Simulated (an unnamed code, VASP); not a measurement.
**One calculation of YAlSe3, two programs**

```xyz
5
Lattice="4.7691 0.0000 0.0000 0.0000 4.7691 0.0000 0.0000 0.0000 4.7691" Properties=species:S:1:pos:R:3 pbc="T T T"
Y     2.3846    2.3846    2.3846
Al    0.0000    0.0000    0.0000
Se    2.3846    0.0000    2.3846
Se    0.0000    2.3846    2.3846
Se    2.3846    2.3846    0.0000
```

Change from the starting cell: species swapped into the ZnFe3C type (Pm-3m, No. 221).

Alike in both runs: task relaxation of cell and atoms; functional PBE; k mesh 4 × 4 × 4; occupations gaussian, width 0.1 eV; no spin polarisation.

```csv
,VASP,unnamed code
version,VASP 6.6.1,unnamed code
potentials or method,"VASP PAW PBE potentials, release 64 (Y_sv, Al, Se), cutoff 600 eV","scalar-relativistic, plane waves, PAW"
valence electrons in the cell,32,62
```

```tsv
	VASP	unnamed code	unnamed code less VASP
gap on the k mesh at the Fermi level, each at its own relaxed structure (eV)	none	none	-
relaxed volume (Å³/atom)	33.24	32.95	-0.291
relaxed cell length with the largest relative difference (Å)	5.498	5.482	-0.0161
```

A gap of «none» marks a metal or a gap that the smearing closes. VASP's potentials hold 32 valence electrons a cell and the unnamed code's 62, so a difference there can come from the potentials and not from the codes.

Noted on VASP's run: the volume moved by over 15 %.

Run times:

|  | VASP | unnamed code |
| --- | --- | --- |
| wall time | not given | 20 s |
| run on | 1 core | 1 thread |
| processor | AMD EPYC 7R13 (Zen 3) | Arm Neoverse V1 |
| launch command | `mpirun -np 1 vasp_std > vasp.out` | `dft run input.yaml --threads 1 --pin off --max-ram 2048MiB --backend cpu --events-out ev --progress --plain --runs-dir out` |

Each run was timed once on a shared host, so it is rough. The unnamed code's time covers its whole relaxation, of 6 steps. The unnamed code was a development build.
